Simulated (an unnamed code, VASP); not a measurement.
B3F2 in VASP and in the unnamed code

```
B F
1.0
     2.39128   -0.29363    0.00927
     0.83667    2.22860    0.01056
     0.24165    0.02938   10.82257
B F
3 2
Direct
  0.98858 0.97037 0.00018
  0.70654 0.71153 0.54327
  0.29917 0.30329 0.45664
  0.70175 0.71525 0.66602
  0.30396 0.29956 0.33389
```

Change from the starting cell: the structure that the rattled anti-A-type sesquioxide type (P-3m1, No. 164) fell into.

Alike in both runs: functional PBE; k mesh 18 × 16 × 4; occupations gaussian, width 0.1 eV; no spin polarisation.

The unnamed code relaxed the structure, and its values are those at the end. VASP's run is a single point on that final structure, the one shown.

```csv
,VASP,unnamed code
version,VASP 6.6.1,unnamed code
potentials or method,"VASP PAW PBE potentials, release 64 (B, F)","scalar-relativistic, plane waves, PAW"
plane-wave cutoff (eV),520,420
valence electrons in the cell,23,23
```

```csv
,VASP,unnamed code,unnamed code less VASP
gap on the k mesh at the Fermi level (eV),none,none,-
pressure (GPa),0.4,0.0,-0.44
rms of the force components (eV/Å),0.152,0.003,-0.1493
```

A gap of «none» marks a metal or a gap that the smearing closes.

Cost of the runs:

- unnamed code: 27 min of wall time on 1 thread of an Arm Neoverse V1, started by `dft run input.yaml --threads 1 --pin off --max-ram 2560MiB --backend cpu --events-out ev --progress --plain --runs-dir out`.

Each time is that of a single run on a host shared with other jobs, which can slow it. The unnamed code's time covers its whole relaxation, of 23 steps. The unnamed code was a development build.
